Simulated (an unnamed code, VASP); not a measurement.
## One calculation of Te, two programs

Contents of POSCAR:

```
Te
1.0
    2.2367272124      1.2913750582      1.6909537039
   -2.2367272124      1.2913750582      1.6909537039
    0.0000000000     -2.5827501164      1.6909537039
Te
1
Direct
    0.5000000000      0.5000000000      0.5000000000
```

The input INCAR.step1:

```
SYSTEM = Te
PREC = Accurate
ENCUT = 520
ISMEAR = 0
SIGMA = 0.15
LREAL = .False.
LASPH = .True.
NELM = 60
NBANDS = 9
GGA = PE
ALGO = Normal
EDIFF = 1E-4
LWAVE = .True.
LCHARG = .False.
```

Contents of INCAR.step2:

```
SYSTEM = Te
PREC = Accurate
ENCUT = 520
EDIFF = 1E-6
ISMEAR = 0
SIGMA = 0.15
LREAL = .False.
LASPH = .True.
NELM = 60
ALGO = Normal
ISIF = 2
LWAVE = .False.
LCHARG = .False.
METAGGA = R2SCAN
LMIXTAU = .True.
NBANDS = 9
ISTART = 1
```

Contents of KPOINTS:

```
regular mesh
0
Gamma
  15 15 15
  0 0 0
```

Input for the unnamed code:

```yaml
crystal:
  lattice:
    - [2.2367272124, 1.2913750582, 1.6909537039]
    - [-2.2367272124, 1.2913750582, 1.6909537039]
    - [0.0, -2.5827501164, 1.6909537039]
  atoms:
    - { symbol: Te, position: [0.5, 0.5, 0.5] }
basis:
  ecutwfc: 500
kpoints:
  mp_grid: { grid: [15, 15, 15] }
hamiltonian:
  xc: r2scan
scf:
  occupations: { method: gaussian, width: 0.15 }
output:
  forces: true
  stress: true
  eigenvalues: true
```

Change from the starting cell: strain -0.030 along x and y, +0.000 along z, atoms carried along.

Alike in both runs: task single point; functional r2SCAN; k mesh 15 × 15 × 15; occupations gaussian, width 0.15 eV; no spin polarisation.

|  | VASP | unnamed code |
| --- | --- | --- |
| version | VASP 6.6.1 | unnamed code |
| potentials or method | VASP PAW PBE potentials, release 64 (Te) | scalar-relativistic, plane waves, PAW |
| plane-wave cutoff (eV) | 520 | 500 |
| valence electrons in the cell | 6 | 16 |

|  | VASP | unnamed code | unnamed code less VASP |
| --- | --- | --- | --- |
| gap on the k mesh at the Fermi level (eV) | none | none | - |
| pressure (GPa) | 6.5 | 6.5 | +0.01 |
| traceless stress, the component that is largest in VASP (GPa) | -0.35 | -0.35 | +0.002 |

VASP's potentials were made for PBE, not for r2SCAN. A gap of «none» marks a metal or a gap that the smearing closes. VASP's potentials hold 6 valence electrons a cell and the unnamed code's 16, so a difference there can come from the potentials and not from the codes.

Neither program's run includes spin-orbit coupling.
